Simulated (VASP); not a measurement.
Crystal: C.

```
C
1.0
     1.22805   -2.12706    0.00000
     1.22805    2.12706    0.00000
     0.00000    0.00000    7.17327
C
4
Direct
  0.08338 0.91662 0.75314
  0.58338 0.41662 0.24686
  0.91662 0.08338 0.24686
  0.41662 0.58338 0.75314
```

| Quantity | Value |
| --- | --- |
| Program | VASP 6.6.1 |
| Task | relaxation of cell and atoms |
| Functional | BLYP |
| Dispersion | D3(BJ) |
| Potentials or basis | VASP PAW PBE potentials, release 64 (C) |
| Cutoff | 600 eV |
| k mesh | 11 × 11 × 4 |
| Occupations | fermi-dirac, width 0.15 eV |
| Spin | no spin polarisation |

At the start: pressure 4.0 GPa; volume 9.37 Å³/atom.

Problem. Where does the relaxation end?

Solution. Over 35 steps the energy falls by 12.5 meV/atom and the volume is 8.66 Å³/atom (-7.5 %); space group Fmmm (No. 69, to 0.1 Å) before and after.

Step by step:
```csv
step,energy change (eV),largest force (eV/Å),pressure (GPa),volume (Å³)
1,0.0000,0.0389,4.04,37.48
2,0.0501,0.1403,-12.58,38.76
3,-0.0122,0.0254,-1.47,37.87
4,-0.0176,0.0712,-1.52,37.57
5,-0.0298,0.3586,-1.56,36.66
6,-0.0312,0.9276,-1.30,34.86
7,-0.0350,0.6356,-1.52,35.79
8,-0.0359,0.6151,-1.46,35.75
9,-0.0386,0.5544,-1.38,35.60
10,-0.0431,0.4331,-1.16,35.30
11,-0.0484,0.1922,-0.65,34.71
12,-0.0413,0.2892,0.76,33.54
13,-0.0489,0.0873,-0.36,34.45
14,-0.0489,0.0767,-0.32,34.42
15,-0.0491,0.0643,-0.28,34.45
16,-0.0493,0.0301,-0.06,34.53
17,-0.0491,0.0607,0.35,34.69
18,-0.0494,0.0209,0.05,34.58
19,-0.0494,0.0208,0.05,34.57
20,-0.0494,0.0207,0.05,34.57
21,-0.0494,0.0206,0.03,34.58
22,-0.0494,0.0196,-0.03,34.58
23,-0.0495,0.0193,-0.16,34.60
24,-0.0495,0.0182,-0.41,34.63
25,-0.0495,0.0180,-0.40,34.63
26,-0.0495,0.0168,-0.39,34.63
27,-0.0496,0.0156,-0.36,34.63
28,-0.0497,0.0150,-0.30,34.63
29,-0.0498,0.0189,-0.19,34.64
30,-0.0499,0.0380,0.04,34.65
31,-0.0500,0.0037,0.03,34.66
32,-0.0500,0.0191,0.02,34.66
33,-0.0500,0.0031,-0.07,34.66
34,-0.0500,0.0021,-0.08,34.66
35,-0.0500,0.0030,-0.07,34.66
```

Final structure:
```
C
1.0
     1.23525   -2.13839    0.00000
     1.23525    2.13839    0.00000
     0.00000    0.00000    6.56040
C
4
Direct
  0.08327 0.91673 0.75022
  0.58327 0.41673 0.24978
  0.91673 0.08327 0.24978
  0.41673 0.58327 0.75022
```

Caveat: the PAW data sets were made with another functional, which shifts forces and pressure a little.

Run time: the BLYP+D3(BJ) cell relaxation behind this (4 atoms in its input) took 8.4 min of wall time on one MPI rank of AMD EPYC 9R45 (Zen 5). Launch command: `mpirun -np 1 vasp_std > vasp.out`. The host was shared with other jobs.
